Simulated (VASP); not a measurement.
Wanted: the native input for a VASP 6.6.1 run.

```yaml
Task: single point
Functional: PBE
Potentials_or_basis: VASP PAW PBE potentials, release 64 (Ga_d, Sn_d, S)
Cutoff: 500 eV
k_mesh: 3 × 3 × 3
Occupations: gaussian, width 0.2 eV
Spin: no spin polarisation
Dipole_correction: no
Further_INCAR_settings: ALGO = Normal; EDIFF = 1e-06; NBANDS = 54
```

The structure of GaSn4S3 lies in POSCAR:

```
GaSn4S3
1.0
    4.0473998975      2.3367674214      3.3544963144
   -4.0473998975      2.3367674214      3.3544963144
    0.0000000000     -4.6735348396      3.3544963167
Ga Sn S
1 4 3
Direct
    0.0000000000      0.0000000000      0.0000000000
    0.0000000000      0.0000000000      0.5000000000
    0.5000000000      0.0000000000      0.0000000000
    0.0000000000      0.5000000000      0.0000000000
    0.5000000000      0.5000000000      0.5000000000
    0.5000000000      0.5000000000      0.0000000000
    0.0000000000      0.5000000000      0.5000000000
    0.5000000000      0.0000000000      0.5000000000
```

The cell was generated, and may not be a known phase.

These files were run (other wordings do the same):

INCAR

```
PREC = Accurate
ENCUT = 500
EDIFF = 1E-6
ISMEAR = 0
SIGMA = 0.2
LREAL = F
LASPH = T
NELM = 120
ALGO = Normal
ISIF = 2
LWAVE = F
LCHARG = F
GGA = PE
NBANDS = 54
GGA_COMPAT = F
```

KPOINTS

```
regular mesh
0
Gamma
  3 3 3
```

Potentials or basis: VASP PAW PBE potentials, release 64 (Ga_d, Sn_d, S).

Launch:

```console
$ cat potpaw_PBE.64/Ga_d/POTCAR potpaw_PBE.64/Sn_d/POTCAR potpaw_PBE.64/S/POTCAR > POTCAR
$ mpirun -np 1 vasp_std > vasp.out
```

It gave:

| Quantity | Value |
| --- | --- |
| Pressure | 0.5 GPa |
| Band gap on the k mesh | zero (an odd number of electrons rules out a gap without spin polarisation) |

Caveat: the k points lie up to 0.36 Å⁻¹ apart, too coarse for converged energies and pressures of a metal; spin-orbit coupling is left out, which moves the levels of the heavy elements.

Run time: 66 s on 1 thread of Intel Xeon 8481C, with other jobs on the host, peak memory 0.27 GiB.
